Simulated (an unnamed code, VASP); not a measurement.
InCuO: VASP beside the unnamed code

```
In Cu O
1.0
    -3.61596    0.00237    0.00259
     0.02387   -0.00330   -4.74353
    -0.00282   -6.20795    0.00878
In Cu O
2 2 2
Direct
  0.00240 0.01371 0.49985
  0.99760 0.98630 0.99981
  0.50000 0.50002 0.75008
  0.50000 0.49999 0.25010
  0.49988 0.71280 0.50018
  0.50012 0.28719 0.99997
```

Change from the starting cell: cell x2, atoms moved at random (sigma 0.1 Å) and cell strained at random (1.5 %), then relaxed without symmetry.

Alike in both runs: functional PBE; k mesh 8 × 4 × 4; occupations gaussian, width 0.2 eV; no spin polarisation.

The unnamed code relaxed the structure, and its values are those at the end. VASP's run is a single point on that final structure, the one shown.

```csv
,VASP,unnamed code
version,VASP 6.6.1,unnamed code
potentials or method,"VASP PAW PBE potentials, release 64 (In_d, Cu, O), cutoff 520 eV","scalar-relativistic, plane waves, PAW"
valence electrons in the cell,60,76
```

|  | VASP | unnamed code | unnamed code less VASP |
| --- | --- | --- | --- |
| gap on the k mesh at the Fermi level (eV) | none | none | - |
| pressure (GPa) | 0.5 | 0.1 | -0.39 |
| rms of the force components (eV/Å) | 0.034 | 0.004 | -0.0296 |

A gap of «none» marks a metal or a gap that the smearing closes. VASP's potentials hold 60 valence electrons a cell and the unnamed code's 76, so a difference there can come from the potentials and not from the codes.

Time and hardware:

- unnamed code: 278 s of wall time on 1 thread of an AMD EPYC 9R45 (Zen 5), started by `dft run input.yaml --threads 1 --pin off --max-ram 2560MiB --backend cpu --events-out ev --progress --plain --runs-dir out`.

Each run was timed once on a host shared with other jobs, which can slow it. The unnamed code's time covers its whole relaxation, of 20 steps. The unnamed code was a development build.
